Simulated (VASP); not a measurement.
Runs of VASP 6.6.1 on InAs. The structure is cubic, space group Fm-3m (No. 225). Conventional cell: a = 5.683 Å, b = 5.683 Å, c = 5.683 Å, α = 90.00°, β = 90.00°, γ = 90.00°. In (site symmetry m-3m) has 6 As at 2.84 Å within 3.7 Å. As (site symmetry m-3m) has 6 In at 2.84 Å within 3.7 Å. 

```csv
level,spin,k mesh,cutoff (eV),gap on the mesh (eV),pressure (GPa)
PBE,"non-collinear, zero start, SOC",6 × 6 × 6,500,-,2.5
r2SCAN,off,6 × 6 × 6,550,none,0.2
PBEsol,off,4 × 4 × 4,500,none,0.0
r2SCAN,off,8 × 8 × 8,550,none,(a)
```

Alike in all rows: task single point; potentials or basis VASP PAW PBE potentials, release 64 (In_d, As); cell as given; smearing fermi-dirac 0.02 eV.

Problem. Estimate the missing entries.

Solution. (a) 0.1.

Caveats: some runs use coarse meshes; the structure was generated, so it needn't be the stable form of InAs; the PAW data sets were made with another functional, which shifts forces and pressure a little (at least some runs); spin-orbit coupling is left out, which moves the levels of the heavy elements (at least some runs).

A k mesh can miss the band edges, and rows without SOC leave out spin-orbit coupling on As, In.

A gap of «none» marks levels without a gap at the run's occupations.

Wall times with 2 atoms in the input: PBEsol single point, 9 s; r2SCAN single point (2 runs), 34 to 67 s each; PBE single point with spin-orbit coupling, 59 s. They ran on one MPI rank of Intel Xeon Platinum 8259CL (Skylake/Cascade Lake). Launch command of the longest: `mpirun -np 1 vasp_std > vasp.out`. This isn't a like-for-like benchmark. The hosts were shared with other jobs, which can slow a run.
